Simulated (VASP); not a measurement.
# CdS (P6_3mc) in VASP: notebook

CdS is run at these levels: LDA; tasks: single point.

All numbers are computed with VASP 6.6.1; they aren't measurements. Logs are shortened: lines on timing, memory, paths and dates and some standing lists are left out, and cuts for length are marked.

### 1 The cell of the first run

The structure is hexagonal, space group P6_3mc (No. 186). The conventional cell has a = 4.074 Å, b = 4.074 Å, c = 6.638 Å, α = 90.00°, β = 90.00°, γ = 120.00°. Within 3.3 Å of Cd (site symmetry 3m) lie 4 S at 2.49 to 2.50 Å. Within 3.3 Å of S (site symmetry 3m) lie 4 Cd at 2.49 to 2.50 Å.

### 2 Single point, LDA

Input file INCAR:

```
PREC = Accurate
ENCUT = 500
EDIFF = 1E-6
ISMEAR = 0
SIGMA = 0.02
LREAL = False
LASPH = True
NELM = 120
ALGO = Normal
ISIF = 2
LWAVE = False
LCHARG = False
NBANDS = 26
GGA_COMPAT = False
```

Input file KPOINTS:

```
regular mesh
0
Gamma
  9 9 4
```

Input file POSCAR:

```
CdS
1.0
    4.0740046453      0.0000000000      0.0000000000
   -2.0370023226      3.5281915180      0.0000000000
    0.0000000000      0.0000000000      6.6382318924
Cd S
2 2
Direct
    0.3333333333      0.6666666667      0.0004501289
    0.6666666667      0.3333333333      0.5004501289
    0.3333333333      0.6666666667      0.3765498711
    0.6666666667      0.3333333333      0.8765498711
```

Potentials or basis: VASP PAW LDA potentials, release 64 (Cd, S).

Command:

```console
$ cat potpaw_LDA.64/Cd/POTCAR potpaw_LDA.64/S/POTCAR > POTCAR
$ mpirun -np 1 vasp_std > vasp.out
```

OUTCAR:

```text
PREC = Accurate
   ENCUT = 500
   EDIFF = 1E-6
   ISMEAR = 0
   LREAL = False
   LASPH = True
   NELM = 120
   ISIF = 2

 ion  position               nearest neighbor table
   1  0.333  0.667  0.000-   4 2.49   4 2.49   4 2.49   3 2.50
   2  0.667  0.333  0.500-   3 2.49   3 2.49   3 2.49   4 2.50
   3  0.333  0.667  0.377-   2 2.49   2 2.49   2 2.49   1 2.50
   4  0.667  0.333  0.877-   1 2.49   1 2.49   1 2.49   2 2.50

  LATTYP: Found a hexagonal cell.
 ALAT       =     4.0740046453
 C/A-ratio  =     1.6294119596

  Lattice vectors:

 A1 = (   4.0740046453,   0.0000000000,   0.0000000000)
 A2 = (  -2.0370023226,   3.5281915180,   0.0000000000)
 A3 = (   0.0000000000,   0.0000000000,   6.6382318924)

Analysis of symmetry for initial positions (statically):
=====================================================================
 Subroutine PRICEL returns:
 Original cell was already a primitive cell.

 Routine SETGRP: Setting up the symmetry group for a
 hexagonal supercell.

 Subroutine GETGRP returns: Found 12 space group operations
 (whereof  6 operations were pure point group operations)
 out of a pool of 24 trial point group operations.

The static configuration has the point symmetry C_3v.
 The point group associated with its full space group is C_6v.

Analysis of symmetry for dynamics (positions and initial velocities):
=====================================================================
 Subroutine PRICEL returns:
 Original cell was already a primitive cell.

 Routine SETGRP: Setting up the symmetry group for a
 hexagonal supercell.

 Subroutine GETGRP returns: Found 12 space group operations
 (whereof  6 operations were pure point group operations)
 out of a pool of 24 trial point group operations.

The dynamic configuration has the point symmetry C_3v.
 The point group associated with its full space group is C_6v.

 Subroutine INISYM returns: Found 12 space group operations
 (whereof  6 operations are pure point group operations),
 and found     1 'primitive' translations

----------------------------------------------------------------------------------------

                                     Primitive cell

  volume of cell :      95.4171

  direct lattice vectors                    reciprocal lattice vectors
     4.074004645  0.000000000  0.000000000     0.245458728  0.141715663  0.000000000
    -2.037002323  3.528191518  0.000000000     0.000000000  0.283431326  0.000000000
     0.000000000  0.000000000  6.638231892     0.000000000  0.000000000  0.150642523
[... 89 lines left out ...]
   LREAL  =      F    real-space projection
   EDIFFG = 0.1E-04   stopping-criterion for IOM
   NSW    =      0    number of steps for IOM
   IBRION =     -1    ionic relax: 0-MD 1-quasi-New 2-CG
   NFREE  =      0    steps in history (QN), initial steepest desc. (CG)
   ISIF   =      2    stress and relaxation
   ISYM   =      2    0-nonsym 1-usesym 2-fastsym
   POTIM  = 0.5000    time-step for ionic-motion
   TEBEG  =    0.0;   TEEND  =   0.0 temperature during run
   PSTRESS=    0.0 pullay stress
   NELECT =      36.0000    total number of electrons
   NUPDOWN=      -1.0000    fix difference up-down
   EMIN   =  10.00;   EMAX   =-10.00  energy-range for DOS
   EFERMI =   0.00;   METHOD = LEGACY
   ISMEAR =     0;   SIGMA  =   0.02  broadening in eV -4-tet -1-fermi 0-gaus
   EFERMI_NEDOS =   21; number of points for ismear=-14 and -15
   IALGO  =     38    algorithm
   IMIX   =      4    mixing-type and parameters
     AMIX     =   0.40;   BMIX     =  1.00
     AMIX_MAG =   1.60;   BMIX_MAG =  1.00
  volume/ion in A,a.u.               =      23.85       160.98
  Fermi-wavevector in a.u.,A,eV,Ry     =   1.182952  2.235454 19.039645  1.399374
  Thomas-Fermi vector in A             =   2.319196
   LORBIT       =      0    0 simple, 1 ext, 2 COOP (PROOUT), +10 PAW based schemes
   GGA     = CA    functional components
   LHFCALC =     F    Hartree Fock is set to
   AEXX    =    0.0000 exact exchange contribution
   IVDW    =     0    specifies the selected vdW correction
   LEPSILON=     F    determine dielectric tensor
   LRPA    =     F    only Hartree local field effects (RPA)
 non-spin polarized calculation
 Gauss-broadening in eV      SIGMA  =   0.02
  energy-cutoff  :      500.00
  volume of cell :       95.42
 maximum number of plane-waves:      2436
 NGX is ok and might be reduce to    30

 number of electron      36.0000011 magnetization

 Free energy of the ion-electron system (eV)
  ---------------------------------------------------
  ext. energy  EPLUGINS =         0.00000000
  ---------------------------------------------------
  free energy    TOTEN  =       -14.81755921 eV

  energy without entropy =      -14.81755921  energy(sigma->0) =      -14.81755921

 E-fermi :   1.6141     XC(G=0):  -9.7595

 val. band max:        1.4791484432   @ k =   0.0000   0.0000   0.0000
 cond. band min:       2.5349869502   @ k =   0.0000   0.0000   0.0000
 fundamental gap:      1.0558385070
 Fermi energy:         1.6141233433

 k-point     1 :       0.0000    0.0000    0.0000
  band No.  band energies     occupation
      1     -11.1345      2.00000
      2     -10.6463      2.00000
      3      -6.4389      2.00000
      4      -6.4284      2.00000
      5      -6.4284      2.00000
      6      -6.3347      2.00000
[... 685 lines left out ...]
     25      10.6510      0.00000
     26      10.9253      0.00000

 [... further k-points ...]

------------------------ aborting loop because EDIFF is reached ----------------------------------------

  FORCE on cell =-STRESS in cart. coord.  units (eV):
  Direction    XX          YY          ZZ          XY          YZ          ZX
  --------------------------------------------------------------------------------------
  -------------------------------------------------------------------------------------
  Total        0.3135931      0.3135931      0.3197865      0.0000000     -0.0000000      0.0000000
  in kB        5.2656379      5.2656379      5.3696326      0.0000000     -0.0000000      0.0000000
  external PRESSURE =       5.3003028 kB  Pullay stress =       0.0000000 kB

 VOLUME and BASIS-vectors are now :
 -----------------------------------------------------------------------------
  energy-cutoff  :      500.00
  volume of cell :       95.42
      direct lattice vectors                 reciprocal lattice vectors
     4.074004645  0.000000000  0.000000000     0.245458728  0.141715663  0.000000000
    -2.037002323  3.528191518  0.000000000     0.000000000  0.283431326  0.000000000
     0.000000000  0.000000000  6.638231892     0.000000000  0.000000000  0.150642523

 POSITION                                       TOTAL-FORCE (eV/Angst)
 -----------------------------------------------------------------------------------
     -0.00000      2.35213      0.00299        -0.000000      0.000000      0.001155
      2.03700      1.17606      3.32210         0.000000     -0.000000      0.001155
     -0.00000      2.35213      2.49963        -0.000000     -0.000000     -0.001155
      2.03700      1.17606      5.81874        -0.000000      0.000000     -0.001155
 -----------------------------------------------------------------------------------
    total drift:                               -0.000000      0.000000      0.000217

  FREE ENERGIE OF THE ION-ELECTRON SYSTEM (eV)
  ---------------------------------------------------
  free  energy   TOTEN  =       -14.8175592066 eV

  energy  without entropy=      -14.8175592066  energy(sigma->0) =      -14.81755921
```

Wall time 2.6 min (1 thread of Intel Xeon 8481C, shared host); peak memory 0.21 GiB.

Results:

* Free energy: -14.8176 eV
* Pressure: 0.5 GPa
* Band gap on the k mesh: 1.06 eV

### 3 Single point, LDA

Input file INCAR:

```
SYSTEM = CdS
PREC = Accurate
ENCUT = 500
EDIFF = 1E-6
ISMEAR = 0
SIGMA = 0.02
LREAL = .False.
LASPH = .True.
NELM = 120
ALGO = Normal
ISIF = 2
LWAVE = .False.
LCHARG = .False.
NBANDS = 26
GGA_COMPAT = .False.
```

Input file KPOINTS:

```
regular mesh
0
Gamma
  9 9 4
  0 0 0
```

POSCAR is that of step 2.

Potentials or basis: VASP PAW LDA potentials, release 64 (Cd, S).

Command:

```console
$ cat potpaw_LDA.64/Cd/POTCAR potpaw_LDA.64/S/POTCAR > POTCAR
$ mpirun -np 1 vasp_std > vasp.out
```

OUTCAR:

```text
SYSTEM = CdS
   PREC = Accurate
   ENCUT = 500
   EDIFF = 1E-6
   ISMEAR = 0
   LREAL = .False.
   LASPH = .True.
   NELM = 120
   ISIF = 2

 ion  position               nearest neighbor table
   1  0.333  0.667  0.000-   4 2.49   4 2.49   4 2.49   3 2.50
   2  0.667  0.333  0.500-   3 2.49   3 2.49   3 2.49   4 2.50
   3  0.333  0.667  0.377-   2 2.49   2 2.49   2 2.49   1 2.50
   4  0.667  0.333  0.877-   1 2.49   1 2.49   1 2.49   2 2.50

  LATTYP: Found a hexagonal cell.
 ALAT       =     4.0740046453
 C/A-ratio  =     1.6294119596

  Lattice vectors:

 A1 = (   4.0740046453,   0.0000000000,   0.0000000000)
 A2 = (  -2.0370023226,   3.5281915180,   0.0000000000)
 A3 = (   0.0000000000,   0.0000000000,   6.6382318924)

Analysis of symmetry for initial positions (statically):
=====================================================================
 Subroutine PRICEL returns:
 Original cell was already a primitive cell.

 Routine SETGRP: Setting up the symmetry group for a
 hexagonal supercell.

 Subroutine GETGRP returns: Found 12 space group operations
 (whereof  6 operations were pure point group operations)
 out of a pool of 24 trial point group operations.

The static configuration has the point symmetry C_3v.
 The point group associated with its full space group is C_6v.

Analysis of symmetry for dynamics (positions and initial velocities):
=====================================================================
 Subroutine PRICEL returns:
 Original cell was already a primitive cell.

 Routine SETGRP: Setting up the symmetry group for a
 hexagonal supercell.

 Subroutine GETGRP returns: Found 12 space group operations
 (whereof  6 operations were pure point group operations)
 out of a pool of 24 trial point group operations.

The dynamic configuration has the point symmetry C_3v.
 The point group associated with its full space group is C_6v.

 Subroutine INISYM returns: Found 12 space group operations
 (whereof  6 operations are pure point group operations),
 and found     1 'primitive' translations

----------------------------------------------------------------------------------------

                                     Primitive cell

  volume of cell :      95.4171

  direct lattice vectors                    reciprocal lattice vectors
     4.074004645  0.000000000  0.000000000     0.245458728  0.141715663  0.000000000
    -2.037002323  3.528191518  0.000000000     0.000000000  0.283431326  0.000000000
     0.000000000  0.000000000  6.638231892     0.000000000  0.000000000  0.150642523

  length of vectors
     4.074004645  4.074004645  6.638231892     0.283431326  0.283431326  0.150642523

  position of ions in fractional coordinates (direct lattice)
     0.333333333  0.666666667  0.000450129
     0.666666667  0.333333333  0.500450129
     0.333333333  0.666666667  0.376549871
     0.666666667  0.333333333  0.876549871

  ion indices of the primitive-cell ions
   primitive index   ion index
                 1           1
                 2           2
                 3           3
                 4           4

----------------------------------------------------------------------------------------

 KPOINTS: regular mesh

Automatic generation of k-mesh.
 Grid dimensions read from file:
 generate k-points for:    9    9    4

 Generating k-lattice:

  Cartesian coordinates                     Fractional coordinates (reciprocal lattice)
     0.027273192  0.015746185  0.000000000     0.111111111 -0.000000000  0.000000000
     0.000000000  0.031492370  0.000000000     0.000000000  0.111111111  0.000000000
     0.000000000  0.000000000  0.037660631     0.000000000  0.000000000  0.250000000

  Length of vectors
     0.031492370  0.031492370  0.037660631

  Shift w.r.t. Gamma in fractional coordinates (k-lattice)
     0.000000000  0.000000000  0.000000000

 Subroutine IBZKPT returns following result:
 ===========================================

 Found     36 irreducible k-points:

 Following reciprocal coordinates:
            Coordinates               Weight
  0.000000  0.000000  0.000000      1.000000
  0.111111 -0.000000  0.000000      6.000000
  0.222222 -0.000000  0.000000      6.000000
  0.333333 -0.000000  0.000000      6.000000
  0.444444 -0.000000  0.000000      6.000000
  0.111111  0.111111  0.000000      6.000000
[... 16 lines left out ...]
  0.333333  0.222222  0.250000     24.000000
  0.333333  0.333333  0.250000      4.000000
 [... further k-points ...]
   k-points           NKPTS =     36   k-points in BZ     NKDIM =     36   number of bands    NBANDS=     26
   number of dos      NEDOS =    301   number of ions     NIONS =      4
   total plane-waves  NPLWV =  43200
   dimension x,y,z NGX =    30 NGY =   30 NGZ =   48
   dimension x,y,z NGXF=    60 NGYF=   60 NGZF=   96
   ions per type =               2   2
   NGX,Y,Z   is equivalent  to a cutoff of  12.24, 12.24, 12.02 a.u.
   NGXF,Y,Z  is equivalent  to a cutoff of  24.48, 24.48, 24.04 a.u.
 SYSTEM =  CdS
   PREC   = accura    normal or accurate (medium, high low for compatibility)
   ISTART =      0    job   : 0-new  1-cont  2-samecut
   ICHARG =      2    charge: 1-file 2-atom 10-const
   ISPIN  =      1    spin polarized calculation?
   LNONCOLLINEAR =      F non collinear calculations
   LSORBIT =      F    spin-orbit coupling
   LASPH  =      T    aspherical Exc in radial PAW
   ENCUT  =  500.0 eV  36.75 Ry    6.06 a.u.   7.43  7.43 12.10*2*pi/ulx,y,z
   NELM   =    120;   NELMIN=  2; NELMDL= -5     # of ELM steps
   EDIFF  = 0.1E-05   stopping-criterion for ELM
   LREAL  =      F    real-space projection
   EDIFFG = 0.1E-04   stopping-criterion for IOM
   NSW    =      0    number of steps for IOM
   IBRION =     -1    ionic relax: 0-MD 1-quasi-New 2-CG
   NFREE  =      0    steps in history (QN), initial steepest desc. (CG)
   ISIF   =      2    stress and relaxation
   ISYM   =      2    0-nonsym 1-usesym 2-fastsym
   POTIM  = 0.5000    time-step for ionic-motion
   TEBEG  =    0.0;   TEEND  =   0.0 temperature during run
   PSTRESS=    0.0 pullay stress
   NELECT =      36.0000    total number of electrons
   NUPDOWN=      -1.0000    fix difference up-down
   EMIN   =  10.00;   EMAX   =-10.00  energy-range for DOS
   EFERMI =   0.00;   METHOD = LEGACY
   ISMEAR =     0;   SIGMA  =   0.02  broadening in eV -4-tet -1-fermi 0-gaus
   EFERMI_NEDOS =   21; number of points for ismear=-14 and -15
   IALGO  =     38    algorithm
   IMIX   =      4    mixing-type and parameters
     AMIX     =   0.40;   BMIX     =  1.00
     AMIX_MAG =   1.60;   BMIX_MAG =  1.00
  volume/ion in A,a.u.               =      23.85       160.98
  Fermi-wavevector in a.u.,A,eV,Ry     =   1.182952  2.235454 19.039645  1.399374
  Thomas-Fermi vector in A             =   2.319196
   LORBIT       =      0    0 simple, 1 ext, 2 COOP (PROOUT), +10 PAW based schemes
   GGA     = CA    functional components
   LHFCALC =     F    Hartree Fock is set to
   AEXX    =    0.0000 exact exchange contribution
   IVDW    =     0    specifies the selected vdW correction
   LEPSILON=     F    determine dielectric tensor
   LRPA    =     F    only Hartree local field effects (RPA)
 non-spin polarized calculation
 Gauss-broadening in eV      SIGMA  =   0.02
  energy-cutoff  :      500.00
  volume of cell :       95.42
 maximum number of plane-waves:      2436
 NGX is ok and might be reduce to    30

 number of electron      36.0000011 magnetization

 Free energy of the ion-electron system (eV)
  ---------------------------------------------------
  ext. energy  EPLUGINS =         0.00000000
  ---------------------------------------------------
  free energy    TOTEN  =       -14.81755921 eV

  energy without entropy =      -14.81755921  energy(sigma->0) =      -14.81755921

 E-fermi :   1.6141     XC(G=0):  -9.7595

 val. band max:        1.4791484432   @ k =   0.0000   0.0000   0.0000
 cond. band min:       2.5349869502   @ k =   0.0000   0.0000   0.0000
 fundamental gap:      1.0558385070
 Fermi energy:         1.6141233433

 k-point     1 :       0.0000    0.0000    0.0000
  band No.  band energies     occupation
      1     -11.1345      2.00000
      2     -10.6463      2.00000
      3      -6.4389      2.00000
      4      -6.4284      2.00000
      5      -6.4284      2.00000
      6      -6.3347      2.00000
[... 685 lines left out ...]
     25      10.6510      0.00000
     26      10.9253      0.00000

 [... further k-points ...]

------------------------ aborting loop because EDIFF is reached ----------------------------------------

  FORCE on cell =-STRESS in cart. coord.  units (eV):
  Direction    XX          YY          ZZ          XY          YZ          ZX
  --------------------------------------------------------------------------------------
  -------------------------------------------------------------------------------------
  Total        0.3135931      0.3135931      0.3197865      0.0000000     -0.0000000      0.0000000
  in kB        5.2656379      5.2656379      5.3696326      0.0000000     -0.0000000      0.0000000
  external PRESSURE =       5.3003028 kB  Pullay stress =       0.0000000 kB

 VOLUME and BASIS-vectors are now :
 -----------------------------------------------------------------------------
  energy-cutoff  :      500.00
  volume of cell :       95.42
      direct lattice vectors                 reciprocal lattice vectors
     4.074004645  0.000000000  0.000000000     0.245458728  0.141715663  0.000000000
    -2.037002323  3.528191518  0.000000000     0.000000000  0.283431326  0.000000000
     0.000000000  0.000000000  6.638231892     0.000000000  0.000000000  0.150642523

 POSITION                                       TOTAL-FORCE (eV/Angst)
 -----------------------------------------------------------------------------------
     -0.00000      2.35213      0.00299        -0.000000      0.000000      0.001155
      2.03700      1.17606      3.32210         0.000000     -0.000000      0.001155
     -0.00000      2.35213      2.49963        -0.000000     -0.000000     -0.001155
      2.03700      1.17606      5.81874        -0.000000      0.000000     -0.001155
 -----------------------------------------------------------------------------------
    total drift:                               -0.000000      0.000000      0.000217

  FREE ENERGIE OF THE ION-ELECTRON SYSTEM (eV)
  ---------------------------------------------------
  free  energy   TOTEN  =       -14.8175592066 eV

  energy  without entropy=      -14.8175592066  energy(sigma->0) =      -14.81755921
```

OSZICAR:

```text
N       E                     dE             d eps       ncg     rms          rms(c)
DAV:   1     0.248058906561E+03    0.24806E+03   -0.17422E+04  1872   0.125E+03
DAV:   2    -0.225697099649E+01   -0.25032E+03   -0.24126E+03  2008   0.323E+02
DAV:   3    -0.157100067961E+02   -0.13453E+02   -0.13374E+02  2264   0.758E+01
DAV:   4    -0.158430378277E+02   -0.13303E+00   -0.13293E+00  2096   0.721E+00
DAV:   5    -0.158450399570E+02   -0.20021E-02   -0.20020E-02  2270   0.885E-01    0.125E+01
DAV:   6    -0.148674751897E+02    0.97756E+00   -0.17430E+00  2502   0.148E+01    0.952E+00
DAV:   7    -0.148329626313E+02    0.34513E-01   -0.69165E-01  1956   0.459E+00    0.362E+00
DAV:   8    -0.148191778544E+02    0.13785E-01   -0.10938E-01  1972   0.325E+00    0.566E-01
DAV:   9    -0.148177967536E+02    0.13811E-02   -0.16398E-02  2110   0.166E+00    0.157E-01
DAV:  10    -0.148175355827E+02    0.26117E-03   -0.10615E-03  2128   0.388E-01    0.784E-02
DAV:  11    -0.148175497980E+02   -0.14215E-04   -0.13747E-04  2082   0.699E-02    0.842E-02
DAV:  12    -0.148175571863E+02   -0.73884E-05   -0.31003E-05  1928   0.258E-02    0.622E-02
DAV:  13    -0.148176163504E+02   -0.59164E-04   -0.77384E-05  1944   0.373E-02    0.181E-01
DAV:  14    -0.148175741772E+02    0.42173E-04   -0.39286E-05  1910   0.538E-02    0.106E-01
DAV:  15    -0.148175642323E+02    0.99449E-05   -0.16191E-05  1914   0.181E-02    0.543E-02
DAV:  16    -0.148175625036E+02    0.17287E-05   -0.60311E-07   970   0.410E-03    0.439E-02
DAV:  17    -0.148175596103E+02    0.28933E-05   -0.39962E-06  1910   0.997E-03    0.174E-02
DAV:  18    -0.148175592066E+02    0.40375E-06   -0.75574E-07   958   0.429E-03
   1 F= -.14817559E+02 E0= -.14817559E+02  d E =-.115539E-23
```

It took 2.3 min on 1 thread of Intel Xeon 8481C, shared host; peak memory 0.21 GiB.

What came out:

```
Free energy            : -14.8176 eV
Pressure               : 0.5 GPa
Band gap on the k mesh : 1.06 eV
```
